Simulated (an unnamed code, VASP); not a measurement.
# One calculation of NaF, two programs

```
Na F
1.0
     0.00000    2.25113    2.25113
     2.25113    0.00000    2.25113
     2.25113    2.25113    0.00000
Na F
1 1
Direct
  0.00000 0.00000 0.00000
  0.50000 0.50000 0.50000
```

Alike in both runs: functional LDA; k mesh 10 × 10 × 10; occupations gaussian, width 0.02 eV; no spin polarisation.

The unnamed code relaxed the structure, and its values are those at the end. VASP's run is a single point on that final structure, the one shown.

|  | VASP | unnamed code |
| --- | --- | --- |
| version | VASP 6.6.1 | unnamed code |
| potentials or method | VASP PAW LDA potentials, release 64 (Na_pv, F), cutoff 600 eV | scalar-relativistic, plane waves, PAW |
| valence electrons in the cell | 14 | 16 |

```csv
,VASP,unnamed code,unnamed code less VASP
gap on the k mesh at the Fermi level (eV),6.44,6.46,+0.019
least direct gap on the mesh (eV),6.44,6.46,+0.019
pressure (GPa),-0.1,0.0,+0.13
```

LDA's correlation is that of Perdew and Zunger in VASP and of Perdew and Wang (1992) in the unnamed code. VASP's potentials hold 14 valence electrons a cell and the unnamed code's 16, so a difference there can come from the potentials and not from the codes.

Time and hardware:

- unnamed code: 1 s of wall time on 4 threads of an Arm Neoverse V1, started by `dft run input.yaml --threads 4 --pin off --max-ram 12288MiB --backend cpu --events-out ev --progress --plain --runs-dir out`.

Each time is that of a single run on a host shared with other jobs, which can slow it. The unnamed code's time covers its whole relaxation, of 2 steps. The unnamed code was a development build.
